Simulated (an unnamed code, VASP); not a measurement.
One calculation of Bi2Te3, two programs

```
Te Bi
1.0
     4.35345    0.00000    0.00000
    -2.17672    3.77019    0.00000
     0.00000    0.00000   41.02658
Te Bi
3 2
Direct
  0.00000 0.00000 0.40773
  0.66667 0.33333 0.50000
  0.33333 0.66667 0.59227
  0.33333 0.66667 0.45011
  0.00000 0.00000 0.54989
```

Alike in both runs: functional PBE; dispersion D3(BJ); k mesh 9 × 9 × 1; no spin polarisation.

The unnamed code relaxed the structure, and its values are those at the end. VASP's run is a single point on that final structure, the one shown.

```csv
,VASP,unnamed code
version,VASP 6.6.1,unnamed code
potentials or method,"VASP PAW PBE potentials, release 64 (Te, Bi_d)","scalar-relativistic, plane waves, PAW"
plane-wave cutoff (eV),520,420
occupations,"gaussian, width 0.01 eV",fixed
valence electrons in the cell,48,78
```

|  | VASP | unnamed code | unnamed code less VASP |
| --- | --- | --- | --- |
| gap on the k mesh at the Fermi level (eV) | 1.05 | 1.06 | +0.010 |
| least direct gap on the mesh (eV) | 1.33 | 1.34 | +0.010 |
| rms of the force components (eV/Å) | 0.005 | 0.000 | -0.0049 |

VASP's potentials hold 48 valence electrons a cell and the unnamed code's 78, so a difference there can come from the potentials and not from the codes.

Spin-orbit coupling is off throughout.

How long it took:

|  | unnamed code | VASP |
| --- | --- | --- |
| wall time | 65 s | not given |
| run on | 2 threads | 1 core |
| processor | Arm Neoverse V1 | Intel Xeon Platinum 8259CL (Skylake/Cascade Lake) |
| launch command | `dft run input.yaml --threads 2 --pin off --max-ram 5120MiB --backend cpu --events-out ev --progress --plain --runs-dir out` | `mpirun -np 1 vasp_std > vasp.out` |

Each time is that of a single run on a shared host, so it is rough. The unnamed code's time covers its whole relaxation, of 4 steps. The unnamed code was a development build.
